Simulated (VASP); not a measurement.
Here is a VASP 6.6.1 calculation.

File INCAR:

```
SYSTEM = Ta
ALGO = Normal
EDIFF = 1E-7
EDIFFG = -0.002
ENCUT = 500
GGA = PS
GGA_COMPAT = .False.
IBRION = 2
ISIF = 3
ISMEAR = 0
LASPH = .True.
LCHARG = .False.
LREAL = .False.
LWAVE = .False.
NELM = 120
NELMIN = 4
NSW = 100
PREC = Accurate
SIGMA = 0.1
```

File KPOINTS:

```
k-points
0
Gamma
  18 18 18
  0 0 0
```

File POSCAR:

```
Ta
1.0
   -1.6400000000      1.6400000000      1.6400000000
    1.6400000000     -1.6400000000      1.6400000000
    1.6400000000      1.6400000000     -1.6400000000
Ta
1
Direct
    0.0000000000      0.0000000000      0.0000000000
```

Potentials or basis: VASP PAW PBE potentials, release 64 (Ta_pv).

The run is started by

```bash
$ cat potpaw_PBE.64/Ta_pv/POTCAR > POTCAR
$ mpirun -np 1 vasp_std > vasp.out
```

Predict the space group after relaxing (to 0.1 Å).

Im-3m (No. 229).

Estimate the relaxed cell.

a = 2.842 Å, b = 2.842 Å, c = 2.842 Å, α = 109.47°, β = 109.47°, γ = 109.47°.

Estimate the band gap on the k mesh.

zero (an odd number of electrons rules out a gap without spin polarisation).

Final structure:
```xyz
1
Lattice="-1.6407 1.6407 1.6407 1.6407 -1.6407 1.6407 1.6407 1.6407 -1.6407" Properties=species:S:1:pos:R:3 pbc="T T T"
Ta    0.0000    0.0000    0.0000
```

Caveat: spin-orbit coupling is left out, which moves the levels of the heavy elements.

The PBEsol cell relaxation behind this needed 57 s of wall time on one MPI rank of Intel Xeon (Emerald Rapids). The host was shared with other jobs.
